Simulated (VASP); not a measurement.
A run of VASP 6.6.1 is set up as follows.

File INCAR:

```
SYSTEM = WSe2
PREC = Accurate ; ENCUT = 520
EDIFF = 1E-6 ; ISMEAR = 0
SIGMA = 0.05 ; LREAL = .False.
LASPH = .True. ; NELM = 60
ALGO = Normal ; ISIF = 2
LWAVE = .False. ; LCHARG = .True.
GGA = CA ; LELF = .True.
LVHAR = .True. ; NBANDS = 35
```

KPOINTS

```
regular mesh
0
Gamma
  12 12 2
  0 0 0
```

File POSCAR:

```
WSe2
1.0
    3.3173677992     -0.0065025610     -0.0652968818
   -1.6643152826      2.8438399983     -0.0263060988
   -0.2576663997     -0.2686284266     13.3967623033
W Se
2 4
Direct
    0.3364168464      0.6651482869      0.2528503970
    0.6615820794      0.3317565879      0.7499770516
    0.3270116613      0.6628729943      0.6185853496
    0.6688015939      0.3302624338      0.1203359243
    0.3526346110      0.6832271294      0.8772625883
    0.6535532081      0.3267325678      0.3809886892
```

Potentials or basis: VASP PAW LDA potentials, release 64 (W_sv, Se).

Command:

```console
$ cat potpaw_LDA.64/W_sv/POTCAR potpaw_LDA.64/Se/POTCAR > POTCAR
$ mpirun -np 1 vasp_std > vasp.out
```

Task: Estimate the pressure.

Result: -8.6 GPa.

Task: What does it give for the largest force?

Result: 1.742 eV/Å.

Task: Predict the band gap on the k mesh.

Result: 0.92 eV (least direct gap 1.59 eV).

Stress tensor (GPa, compression positive):
```
 -7.98   0.14   3.89
  0.14  -5.74   3.69
  3.89   3.69 -12.03
```

Caveat: the cell differs from its parent crystal (atoms moved at random and the cell strained at random); the stress differs along the axes, from -12 to -6 GPa; spin-orbit coupling is left out, which moves the levels of the heavy elements; forces of over 1 eV/Å act on the atoms, so gaps and moduli don't describe the material at rest. A k mesh can miss the band edges.

Timing: the LDA single point behind this (6 atoms in its input) took 12 min on one MPI rank of Intel Xeon (Emerald Rapids). The host was shared with other jobs.
